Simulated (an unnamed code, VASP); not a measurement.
CdO in VASP and in the unnamed code

```xyz
2
Lattice="0.0000 2.3478 2.3478 2.3478 0.0000 2.3478 2.3478 2.3478 0.0000" Properties=species:S:1:pos:R:3 pbc="T T T"
Cd    0.0000    0.0000    0.0000
O     2.3478    2.3478    2.3478
```

Alike in both runs: task single point; functional r2SCAN; k mesh 7 × 7 × 7; occupations fermi-dirac, width 0.003 eV; no spin polarisation.

```csv
,VASP,unnamed code
version,VASP 6.6.1,unnamed code
potentials or method,"VASP PAW PBE potentials, release 64 (Cd, O)","PAW, plane waves, scalar-relativistic"
plane-wave cutoff (eV),660,500
valence electrons in the cell,18,26
```

|  | VASP | unnamed code | unnamed code less VASP |
| --- | --- | --- | --- |
| pressure (GPa) | 2.6 | 1.0 | -1.59 |

VASP's potentials were made for PBE, not for r2SCAN. VASP's potentials hold 18 valence electrons a cell and the unnamed code's 26, so a difference there can come from the potentials and not from the codes.

Cost of the runs:

- unnamed code: 1.1 s of wall time on 2 threads of an Arm Neoverse V2, started by `dft run input.yaml --threads 2 --pin off --max-ram 5120MiB --backend cpu --events-out ev --progress --plain --runs-dir out`.

Each run was timed once on a host shared with other jobs, which can slow it. A time includes anything else that the run computed. The unnamed code was a development build.
